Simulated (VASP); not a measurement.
TiSe2:

```
Se Ti
1.0
     3.51227    0.00000    0.00000
    -1.75613    3.04171    0.00000
     0.00000    0.00000    5.96370
Se Ti
2 1
Direct
  0.66667 0.33333 0.74480
  0.33333 0.66667 0.25520
  0.00000 0.00000 0.00000
```

Base run:

* Program: VASP 6.6.1
* Functional: SVWN5
* Potentials or basis: VASP PAW PBE potentials, release 64 (Se, Ti_sv)
* Cutoff: 500 eV
* k mesh: 9 × 9 × 5
* Occupations: fermi-dirac, width 0.05 eV
* Spin: no spin polarisation

Its results: band gap on the k mesh zero (bands 12 and 13 overlap by 0.62 eV); pressure -3.1 GPa; largest force 0.057 eV/Å.

Problem. The run is repeated on the same cell with these changes: functional from SVWN5 to BLYP. What comes out?

Solution. Band gap on the k mesh zero (bands 12 and 13 overlap by 0.55 eV); pressure 8.2 GPa; largest force 0.427 eV/Å.

BLYP binds less tightly than SVWN5, so the same cell stands under more pressure.

Caveats: the PAW data sets were made with another functional, which shifts forces and pressure a little; the cell stands under tension (at least some runs); the cell stands under pressure (at least some runs); this functional lacks dispersion, which binds the layers, so the pressure and a relaxed spacing across them are unreliable (at least some runs).

Wall-clock times with 3 atoms in the input: SVWN5 single point, 31 s; BLYP single point, 52 s. They ran on one MPI rank of AMD EPYC 9R45 (Zen 5). Launch command: `mpirun -np 1 vasp_std > vasp.out`. The times give a sense of scale, and aren't a controlled comparison. The hosts were shared with other jobs.
